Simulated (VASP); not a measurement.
# PtSe2 in VASP: a series of runs

Aim: see how the results for PtSe2 move with the level of theory and the settings. Levels: PBE+D3(BJ), LDA, PBE0. Tasks: single point.

All numbers are computed with VASP 6.6.1; they aren't measurements. Logs are shortened: lines on timing, memory, paths and dates and some standing lists are left out, and cuts for length are marked.

## (1) The cell of the first run

The cell holds a slab with vacuum, 3 atoms: a = 3.555 Å, b = 3.555 Å, c = 32.000 Å, α = 90.00°, β = 90.00°, γ = 120.00°.

## (2) Single point, PBE+D3(BJ)

INCAR reads:

```
SYSTEM = PtSe2
PREC = Accurate
ENCUT = 400
EDIFF = 1E-6
ISMEAR = 0
SIGMA = 0.1
LREAL = .FALSE.
LASPH = .TRUE.
NELM = 120
ALGO = Normal
ISIF = 2
LWAVE = .FALSE.
LCHARG = .FALSE.
LDIPOL = .TRUE.
IDIPOL = 3
DIPOL = 0.5 0.5 0.500
GGA = PE
IVDW = 12
NBANDS = 18
GGA_COMPAT = .FALSE.
NELMDL = -8
```

KPOINTS reads:

```
regular mesh
0
G
  9 9 1
  0 0 0
```

POSCAR reads:

```
PtSe2
1.0
    3.5549091636      0.0000000000      0.0000000000
   -1.7774545818      3.0786416438      0.0000000000
    0.0000000000      0.0000000000     32.0000000000
Pt Se
1 2
Direct
    0.0000000000      0.0000000000      0.5000000000
    0.3333333333      0.6666666667      0.5474484564
    0.3333333333      0.6666666667      0.4525515436
```

Potentials or basis: VASP PAW PBE potentials, release 64 (Pt, Se).

Launch:

```
cat potpaw_PBE.64/Pt/POTCAR potpaw_PBE.64/Se/POTCAR > POTCAR
mpirun -np 1 vasp_std > vasp.out
```

OUTCAR:

```text
SYSTEM = PtSe2
   PREC = Accurate
   ENCUT = 400
   EDIFF = 1E-6
   ISMEAR = 0
   LREAL = .FALSE.
   LASPH = .TRUE.
   NELM = 120
   ISIF = 2
   GGA = PE
   IVDW = 12
   NELMDL = -8
 IVDW          = 12

 ion  position               nearest neighbor table
   1  0.000  0.000  0.500-   2 2.55   3 2.55   2 2.55   3 2.55   2 2.55   3 2.55
   2  0.333  0.667  0.547-   1 2.55   1 2.55   1 2.55
   3  0.333  0.667  0.453-   1 2.55   1 2.55   1 2.55

  LATTYP: Found a hexagonal cell.
 ALAT       =     3.5549091636
 C/A-ratio  =     9.0016364771

  Lattice vectors:

 A1 = (   3.5549091636,   0.0000000000,   0.0000000000)
 A2 = (  -1.7774545818,   3.0786416438,   0.0000000000)
 A3 = (   0.0000000000,   0.0000000000,  32.0000000000)

Analysis of symmetry for initial positions (statically):
=====================================================================
 Subroutine PRICEL returns:
 Original cell was already a primitive cell.

 Routine SETGRP: Setting up the symmetry group for a
 hexagonal supercell.

 Subroutine GETGRP returns: Found 12 space group operations
 (whereof 12 operations were pure point group operations)
 out of a pool of 24 trial point group operations.

The static configuration has the point symmetry D_3h.

Analysis of symmetry for dynamics (positions and initial velocities):
=====================================================================
 Subroutine PRICEL returns:
 Original cell was already a primitive cell.

 Routine SETGRP: Setting up the symmetry group for a
 hexagonal supercell.

 Subroutine GETGRP returns: Found 12 space group operations
 (whereof 12 operations were pure point group operations)
 out of a pool of 24 trial point group operations.

The dynamic configuration has the point symmetry D_3h.

 Subroutine INISYM returns: Found 12 space group operations
 (whereof 12 operations are pure point group operations),
 and found     1 'primitive' translations

----------------------------------------------------------------------------------------

                                     Primitive cell

  volume of cell :     350.2173

  direct lattice vectors                    reciprocal lattice vectors
     3.554909164  0.000000000  0.000000000     0.281301140  0.162409289  0.000000000
    -1.777454582  3.078641644  0.000000000     0.000000000  0.324818578  0.000000000
     0.000000000  0.000000000 32.000000000     0.000000000  0.000000000  0.031250000

  length of vectors
     3.554909164  3.554909164 32.000000000     0.324818578  0.324818578  0.031250000

  position of ions in fractional coordinates (direct lattice)
     0.000000000  0.000000000  0.500000000
     0.333333333  0.666666667  0.547448456
     0.333333333  0.666666667  0.452551544

  ion indices of the primitive-cell ions
   primitive index   ion index
                 1           1
                 2           2
                 3           3

----------------------------------------------------------------------------------------

 KPOINTS: regular mesh

Automatic generation of k-mesh.
 Grid dimensions read from file:
 generate k-points for:    9    9    1

 Generating k-lattice:

  Cartesian coordinates                     Fractional coordinates (reciprocal lattice)
     0.031255682  0.018045477  0.000000000     0.111111111 -0.000000000  0.000000000
     0.000000000  0.036090953  0.000000000     0.000000000  0.111111111  0.000000000
     0.000000000  0.000000000  0.031250000     0.000000000  0.000000000  1.000000000

  Length of vectors
     0.036090953  0.036090953  0.031250000

  Shift w.r.t. Gamma in fractional coordinates (k-lattice)
     0.000000000  0.000000000  0.000000000

 Subroutine IBZKPT returns following result:
 ===========================================

 Found     12 irreducible k-points:

 Following reciprocal coordinates:
            Coordinates               Weight
  0.000000  0.000000  0.000000      1.000000
  0.111111 -0.000000  0.000000      6.000000
  0.222222  0.000000  0.000000      6.000000
  0.333333 -0.000000  0.000000      6.000000
  0.444444  0.000000  0.000000      6.000000
  0.111111  0.111111  0.000000      6.000000
  0.222222  0.111111  0.000000     12.000000
  0.333333  0.111111  0.000000     12.000000
  0.444444  0.111111  0.000000      6.000000
  0.222222  0.222222  0.000000      6.000000
  0.333333  0.222222  0.000000     12.000000
  0.333333  0.333333  0.000000      2.000000
   k-points           NKPTS =     12   k-points in BZ     NKDIM =     12   number of bands    NBANDS=     18
   number of dos      NEDOS =    301   number of ions     NIONS =      3
   total plane-waves  NPLWV = 120960
   dimension x,y,z NGX =    24 NGY =   24 NGZ =  210
   dimension x,y,z NGXF=    48 NGYF=   48 NGZF=  420
   ions per type =               1   2
   NGX,Y,Z   is equivalent  to a cutoff of  11.22, 11.22, 10.91 a.u.
   NGXF,Y,Z  is equivalent  to a cutoff of  22.45, 22.45, 21.82 a.u.
 SYSTEM =  PtSe2
   PREC   = accura    normal or accurate (medium, high low for compatibility)
   ISTART =      0    job   : 0-new  1-cont  2-samecut
   ICHARG =      2    charge: 1-file 2-atom 10-const
   ISPIN  =      1    spin polarized calculation?
   LNONCOLLINEAR =      F non collinear calculations
   LSORBIT =      F    spin-orbit coupling
   LASPH  =      T    aspherical Exc in radial PAW
   ENCUT  =  400.0 eV  29.40 Ry    5.42 a.u.   5.80  5.80 52.18*2*pi/ulx,y,z
   NELM   =    120;   NELMIN=  2; NELMDL= -8     # of ELM steps
   EDIFF  = 0.1E-05   stopping-criterion for ELM
   LREAL  =      F    real-space projection
   EDIFFG = 0.1E-04   stopping-criterion for IOM
   NSW    =      0    number of steps for IOM
   IBRION =     -1    ionic relax: 0-MD 1-quasi-New 2-CG
   NFREE  =      0    steps in history (QN), initial steepest desc. (CG)
   ISIF   =      2    stress and relaxation
   ISYM   =      2    0-nonsym 1-usesym 2-fastsym
   POTIM  = 0.5000    time-step for ionic-motion
   TEBEG  =    0.0;   TEEND  =   0.0 temperature during run
   PSTRESS=    0.0 pullay stress
   NELECT =      22.0000    total number of electrons
   NUPDOWN=      -1.0000    fix difference up-down
   EMIN   =  10.00;   EMAX   =-10.00  energy-range for DOS
   EFERMI =   0.00;   METHOD = LEGACY
   ISMEAR =     0;   SIGMA  =   0.10  broadening in eV -4-tet -1-fermi 0-gaus
   EFERMI_NEDOS =   21; number of points for ismear=-14 and -15
   IALGO  =     38    algorithm
   IMIX   =      4    mixing-type and parameters
     AMIX     =   0.40;   BMIX     =  1.00
     AMIX_MAG =   1.60;   BMIX_MAG =  1.00
  volume/ion in A,a.u.               =     116.74       787.79
  Fermi-wavevector in a.u.,A,eV,Ry     =   0.650783  1.229802  5.762328  0.423519
  Thomas-Fermi vector in A             =   1.720173
   LORBIT       =      0    0 simple, 1 ext, 2 COOP (PROOUT), +10 PAW based schemes
   GGA     = PE    functional components
   LHFCALC =     F    Hartree Fock is set to
   AEXX    =    0.0000 exact exchange contribution
   IVDW    =    12    specifies the selected vdW correction
   LEPSILON=     F    determine dielectric tensor
   LRPA    =     F    only Hartree local field effects (RPA)
 non-spin polarized calculation
 Gauss-broadening in eV      SIGMA  =   0.10
  energy-cutoff  :      400.00
  volume of cell :      350.22
 maximum number of plane-waves:      6391
 NGX is ok and might be reduce to    24
   NGX = 11   NGY = 11   NGZ =105

 dipolmoment           0.000000      0.000000      0.000000 electrons x Angstroem

 number of electron      21.9999993 magnetization

 dipolmoment           0.000000      0.000000     -0.000000 electrons x Angstroem

 Free energy of the ion-electron system (eV)
  ---------------------------------------------------
  ext. energy  EPLUGINS =         0.00000000
  ---------------------------------------------------
  free energy    TOTEN  =       -12.90867135 eV

  energy without entropy =      -12.89343371  energy(sigma->0) =      -12.90105253

 E-fermi :  -2.8470     XC(G=0):  -2.3127

 val. band max:       -2.8662922815   @ k =   0.2222   0.0000   0.0000
 cond. band min:      -2.7984759833   @ k =   0.1111   0.1111   0.0000
 fundamental gap:      0.0678162982
 Fermi energy:        -2.8469879091

 k-point     1 :       0.0000    0.0000    0.0000
  band No.  band energies     occupation
      1     -17.9283      2.00000
      2     -16.4668      2.00000
      3      -9.3060      2.00000
      4      -7.6323      2.00000
      5      -7.6323      2.00000
      6      -7.1064      2.00000
[... 10 lines left out ...]
     17       2.0024      0.00000
     18       2.2770      0.00000

 k-point     2 :       0.1111   -0.0000    0.0000
  band No.  band energies     occupation
      1     -17.8058      2.00000
      2     -16.4060      2.00000
      3      -9.1589      2.00000
      4      -7.8389      2.00000
      5      -7.5080      2.00000
      6      -7.2564      2.00000
[... 10 lines left out ...]
     17       2.1997      0.00000
     18       2.4824      0.00000

 k-point     3 :       0.2222    0.0000    0.0000
  band No.  band energies     occupation
      1     -17.4725      2.00000
      2     -16.2440      2.00000
      3      -8.8506      2.00000
      4      -8.2606      2.00000
      5      -7.5847      2.00000
      6      -7.4898      2.00000
[... 10 lines left out ...]
     17       2.7608      0.00000
     18       3.0623      0.00000

 k-point     4 :       0.3333   -0.0000    0.0000
  band No.  band energies     occupation
      1     -17.0421      2.00000
      2     -16.0430      2.00000
      3      -9.1410      2.00000
      4      -8.1516      2.00000
      5      -7.9435      2.00000
      6      -7.7594      2.00000
[... 10 lines left out ...]
     17       3.6486      0.00000
     18       3.8578      0.00000

 k-point     5 :       0.4444    0.0000    0.0000
  band No.  band energies     occupation
      1     -16.7203      2.00000
      2     -15.9002      2.00000
      3      -9.5540      2.00000
      4      -8.1987      2.00000
      5      -8.0750      2.00000
      6      -7.9201      2.00000
[... 10 lines left out ...]
     17       4.0178      0.00000
     18       4.5813      0.00000

 k-point     6 :       0.1111    0.1111    0.0000
  band No.  band energies     occupation
      1     -17.5774      2.00000
      2     -16.2943      2.00000
      3      -8.9068      2.00000
      4      -8.1670      2.00000
      5      -7.5040      2.00000
      6      -7.4047      2.00000
[... 10 lines left out ...]
     17       2.5815      0.00000
     18       2.8715      0.00000

 k-point     7 :       0.2222    0.1111    0.0000
  band No.  band energies     occupation
      1     -17.1916      2.00000
      2     -16.1104      2.00000
      3      -8.8720      2.00000
      4      -8.2738      2.00000
      5      -7.9729      2.00000
      6      -7.5273      2.00000
[... 10 lines left out ...]
     17       3.3279      0.00000
     18       3.6290      0.00000

 k-point     8 :       0.3333    0.1111    0.0000
  band No.  band energies     occupation
      1     -16.8046      2.00000
      2     -15.9336      2.00000
      3      -9.2940      2.00000
      4      -8.4026      2.00000
      5      -8.0450      2.00000
      6      -7.5588      2.00000
[... 10 lines left out ...]
     17       4.1720      0.00000
     18       4.2423      0.00000

 k-point     9 :       0.4444    0.1111    0.0000
  band No.  band energies     occupation
      1     -16.6355      2.00000
      2     -15.8590      2.00000
      3      -9.4892      2.00000
      4      -8.5757      2.00000
      5      -8.0500      2.00000
      6      -7.5520      2.00000
[... 10 lines left out ...]
     17       4.3658      0.00000
     18       4.6958      0.00000

 k-point    10 :       0.2222    0.2222    0.0000
  band No.  band energies     occupation
      1     -16.8400      2.00000
      2     -15.9460      2.00000
      3      -9.0690      2.00000
      4      -8.5077      2.00000
      5      -8.0166      2.00000
      6      -7.3696      2.00000
[... 10 lines left out ...]
     17       3.7477      0.00000
     18       4.3099      0.00000

 k-point    11 :       0.3333    0.2222    0.0000
  band No.  band energies     occupation
      1     -16.5876      2.00000
      2     -15.8301      2.00000
      3      -9.1645      2.00000
      4      -8.8591      2.00000
      5      -7.9340      2.00000
      6      -7.0976      2.00000
[... 10 lines left out ...]
     17       4.5039      0.00000
     18       5.4927      0.00000

 k-point    12 :       0.3333    0.3333    0.0000
  band No.  band energies     occupation
      1     -16.4999      2.00000
      2     -15.7871      2.00000
      3      -9.0348      2.00000
      4      -8.9613      2.00000
      5      -7.7324      2.00000
      6      -7.6358      2.00000
[... 10 lines left out ...]
     17       5.6270      0.00000
     18       5.7236      0.00000

------------------------ aborting loop because EDIFF is reached ----------------------------------------

 vacuum level on the upper side and lower side of the slab       (xc-potential included)        -0.110        -0.110

 Edisp (eV)   -0.93825

 E8    (eV) :    -0.4291

  FORCE on cell =-STRESS in cart. coord.  units (eV):
  Direction    XX          YY          ZZ          XY          YZ          ZX
  --------------------------------------------------------------------------------------
  -------------------------------------------------------------------------------------
  Total      -0.01619    -0.01619    -0.04211     0.00000    -0.00000     0.00000
  in kB      -0.07408    -0.07408    -0.19264     0.00000    -0.00000     0.00000
  external pressure =       -0.11 kB  Pullay stress =        0.00 kB

 VOLUME and BASIS-vectors are now :
 -----------------------------------------------------------------------------
  energy-cutoff  :      400.00
  volume of cell :      350.22
      direct lattice vectors                 reciprocal lattice vectors
     3.554909164  0.000000000  0.000000000     0.281301140  0.162409289  0.000000000
    -1.777454582  3.078641644  0.000000000     0.000000000  0.324818578  0.000000000
     0.000000000  0.000000000 32.000000000     0.000000000  0.000000000  0.031250000

 POSITION                                       TOTAL-FORCE (eV/Angst)
 -----------------------------------------------------------------------------------
      0.00000      0.00000     16.00000         0.000000      0.000000      0.000000
     -0.00000      2.05243     17.51835        -0.000000      0.000000     -0.004538
     -0.00000      2.05243     14.48165         0.000000      0.000000      0.004538
 -----------------------------------------------------------------------------------
    total drift:                                0.000000     -0.000000     -0.000000

  FREE ENERGIE OF THE ION-ELECTRON SYSTEM (eV)
  ---------------------------------------------------
  free  energy   TOTEN  =       -13.8469221664 eV

  energy  without entropy=      -13.8316845282  energy(sigma->0) =      -13.83930335

 vacuum level on the upper side and lower side of the slab         1.868         1.868
```

Wall time 3 min (1 thread of Intel Xeon 8259CL, shared host); peak memory 0.37 GiB.

What came out:

```yaml
Free_energy: -13.8469 eV
Largest_force: 0.005 eV/Å
Band_gap_on_the_k_mesh: zero (bands 11 and 12 overlap by 0.74 eV)
Dispersion_energy_per_atom: -0.313 eV
```

Forces on the atoms (eV/Å):
```
Pt   0.000  0.000  0.000
Se   0.000  0.000 -0.005
Se   0.000  0.000  0.005
```

Caveat: spin-orbit coupling is left out, which moves the levels of the heavy elements.

## (3) Single point, PBE+D3(BJ)

INCAR reads:

```
ALGO = Normal
DIPOL = 0.5 0.5 0.500
EDIFF = 1E-6
ENCUT = 400
GGA = PE
GGA_COMPAT = False
IDIPOL = 3
ISIF = 2
ISMEAR = 0
IVDW = 12
LASPH = True
LCHARG = False
LDIPOL = True
LREAL = False
LWAVE = False
NBANDS = 18
NELM = 120
NELMDL = -8
PREC = Accurate
SIGMA = 0.1
```

KPOINTS reads:

```
k-points
0
Gamma
  15 15 1
```

POSCAR is that of step 2.

Potentials or basis: VASP PAW PBE potentials, release 64 (Pt, Se).

Launch:

```
cat potpaw_PBE.64/Pt/POTCAR potpaw_PBE.64/Se/POTCAR > POTCAR
mpirun -np 1 vasp_std > vasp.out
```

Run time: 5.8 min. Hardware: 1 thread of Intel Xeon 8259CL, shared host; peak memory 0.41 GiB.

The run converged. Its results:

| Quantity | Value |
| --- | --- |
| Free energy | -13.8577 eV |
| Largest force | 0.049 eV/Å |
| Band gap on the k mesh | zero (bands 11 and 12 overlap by 0.98 eV) |
| Dispersion energy per atom | -0.313 eV |

Forces on the atoms (eV/Å):
```
Pt   0.000  0.000  0.000
Se   0.000  0.000 -0.049
Se   0.000  0.000  0.049
```

Levels at points of the mesh, in eV from the Fermi level:
```csv
k point,band 7,band 8,band 9,band 10,band 11,band 12,band 13,band 14,band 15,band 16
"(0.00, 0.00, 0.00)",-4.28,-2.70,-1.84,0.68,0.68,0.90,0.90,2.88,4.31,4.40
```

Caveat: spin-orbit coupling is left out, which moves the levels of the heavy elements.

## (4) Single point, PBE+D3(BJ)

This run uses another cell than the first one.

INCAR reads:

```
  PREC = Accurate
  ENCUT = 400
  EDIFF = 1E-6
  ISMEAR = 0
  SIGMA = 0.1
  LREAL = F
  LASPH = T
  NELM = 120
  ALGO = Normal
  ISIF = 2
  LWAVE = F
  LCHARG = F
  LDIPOL = T
  IDIPOL = 3
  DIPOL = 0.5 0.5 0.500
  GGA = PE
  IVDW = 12
  NBANDS = 18
  GGA_COMPAT = F
  NELMDL = -8
```

KPOINTS reads:

```
regular mesh
0
Gamma
  15 15 1
```

POSCAR reads:

```
PtSe2
1.0
    3.5658272157      0.0000000000      0.0000000000
   -1.7829136079      3.0880969543      0.0000000000
    0.0000000000      0.0000000000     32.0000000000
Pt Se
1 2
Direct
    0.0000000000      0.0000000000      0.5000000000
    0.3333333333      0.6666666667      0.5471112701
    0.3333333333      0.6666666667      0.4528887299
```

Launch:

```
cat potpaw_PBE.64/Pt/POTCAR potpaw_PBE.64/Se/POTCAR > POTCAR
mpirun -np 1 vasp_std > vasp.out
```

Run time: 5.1 min. Hardware: 1 thread of Intel Xeon 8259CL, shared host; peak memory 0.42 GiB.

Results (log left out):

| Property | Result |
| --- | --- |
| Free energy | -13.8584 eV |
| Band gap on the k mesh | zero (bands 11 and 12 overlap by 0.97 eV) |
| Dispersion energy per atom | -0.311 eV |

Levels at points of the mesh, in eV from the Fermi level:
| k point | band 9 | band 10 | band 11 | band 12 | band 13 | band 14 |
| --- | --- | --- | --- | --- | --- | --- |
| (0.00, 0.00, 0.00) | -1.78 | 0.66 | 0.66 | 0.88 | 0.88 | 2.84 |

Caveat: spin-orbit coupling is left out, which moves the levels of the heavy elements.

[end of part 1 of 2]
